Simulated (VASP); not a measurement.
Input of a VASP 6.6.1 run:

Contents of INCAR:

```
PREC = Accurate
ENCUT = 500
EDIFF = 1E-6
ISMEAR = -1
SIGMA = 0.02
LREAL = False
LASPH = True
NELM = 120
ALGO = Normal
ISIF = 2
LWAVE = False
LCHARG = True
GGA = PS
LELF = True
LVHAR = True
NBANDS = 21
GGA_COMPAT = False
```

The input KPOINTS:

```
Automatic mesh
0
Gamma
  10 10 10
```

Contents of POSCAR:

```
Ge
1.0
    0.0000000000      2.8378164399      2.8378164399
    2.8378164399      0.0000000000      2.8378164399
    2.8378164399      2.8378164399      0.0000000000
Ge
2
Direct
   -0.1250000000     -0.1250000000     -0.1250000000
    0.1250000000      0.1250000000      0.1250000000
```

Potentials or basis: VASP PAW PBE potentials, release 64 (Ge_d).

Run with:

```sh
$ cat potpaw_PBE.64/Ge_d/POTCAR > POTCAR
$ mpirun -np 1 vasp_std > vasp.out
```

**Question.** What does it give for the band gap on the k mesh?

**Answer.** Zero (filled and empty bands touch).

**Question.** Predict the pressure.

**Answer.** -0.4 GPa.

Caveat: semilocal functionals underestimate gaps, and a narrow one can read as zero; the PAW data sets were made with another functional, which shifts forces and pressure a little.

The PBEsol single point behind this (2 atoms in its input) took 45 s on one MPI rank of AMD EPYC (Zen 4). The host was shared, so the time is rough.
